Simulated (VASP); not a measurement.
Wanted: the native input for a VASP 6.6.1 run.

* Task: relaxation of the atoms
* Functional: LDA
* Potentials or basis: VASP PAW LDA potentials, release 64 (C)
* Cutoff: 520 eV
* k mesh: 10 × 10 × 10
* Occupations: gaussian, width 0.02 eV
* Spin: no spin polarisation
* Dipole correction: no
* Further INCAR settings: ALGO = Normal; EDIFF = 1e-07; IBRION = 2; EDIFFG = -0.002; NSW = 60

The structure of C lies in POSCAR:

```
C
1.0
    0.0000000000      1.7480899694      1.7480899694
    1.7480899694      0.0000000000      1.7480899694
    1.7480899694      1.7480899694      0.0000000000
C
2
Direct
    0.0000000000      0.0000000000      0.0000000000
    0.2500000000      0.2500000000      0.2500000000
```

This cell differs from its parent crystal: strained cell.

One way to write it, as run:

INCAR

```
ALGO = Normal
EDIFF = 1E-7
EDIFFG = -0.002
ENCUT = 520
GGA = CA
GGA_COMPAT = F
IBRION = 2
ISIF = 2
ISMEAR = 0
LASPH = T
LCHARG = F
LREAL = F
LWAVE = F
NELM = 120
NELMIN = 4
NSW = 60
PREC = Accurate
SIGMA = 0.02
```

KPOINTS

```
k-points
0
Gamma
  10 10 10
```

Potentials or basis: VASP PAW LDA potentials, release 64 (C).

The run is started by

```sh
$ cat potpaw_LDA.64/C/POTCAR > POTCAR
$ mpirun -np 1 vasp_std > vasp.out
```

Results of the run:

```yaml
Pressure_after_relaxing: 16.8 GPa
Band_gap_on_the_k_mesh: 4.28 eV (least direct gap 5.71 eV)
```

Caveat: the cell differs from its parent crystal (strained cell); the relaxation stopped at its first step, so nothing moved.

It took 3.3 s on 1 thread of Intel Xeon 8481C, on a shared host, peak memory 0.1 GiB.
